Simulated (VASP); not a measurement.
GaSb3: single point with PBEsol+D3(BJ)

The system is GaSb3.

```
Ga Sb
1.0
     0.00000    3.58577    3.58577
     3.58577    0.00000    3.58577
     3.58577    3.58577    0.00000
Ga Sb
1 3
Direct
  0.00000 0.00000 0.00000
  0.25000 0.25000 0.25000
  0.75000 0.75000 0.75000
  0.50000 0.50000 0.50000
```

* Program: VASP 6.6.1
* Task: single point
* Functional: PBEsol
* Dispersion: D3(BJ)
* Potentials or basis: VASP PAW PBE potentials, release 64 (Ga_d, Sb)
* Cutoff: 500 eV
* k mesh: 6 × 6 × 6
* Occupations: gaussian, width 0.1 eV
* Spin: no spin polarisation

The pressure is 0.0 GPa, the band gap on the k mesh is zero (bands 14 and 15 overlap by 4.13 eV) and the dispersion energy per atom is -0.493 eV.

Levels at points of the mesh, in eV from the Fermi level:
| k point | band 12 | band 13 | band 14 | band 15 | band 16 | band 17 |
| --- | --- | --- | --- | --- | --- | --- |
| (0.00, 0.00, 0.00) | -2.85 | -2.85 | -2.85 | -2.77 | -1.04 | -1.04 |
| (0.50, 0.00, 0.00) | -3.16 | -3.16 | -0.23 | 0.12 | 2.12 | 2.12 |
| (0.50, 0.50, 0.00) | 0.97 | 1.12 | 1.12 | 1.35 | 1.95 | 1.95 |

It took 31 s on 1 thread of Intel Xeon 8481C (shared host), peak memory 0.25 GiB.

Caveat: the PAW data sets were made with another functional, which shifts forces and pressure a little; spin-orbit coupling is left out, which moves the levels of the heavy elements.
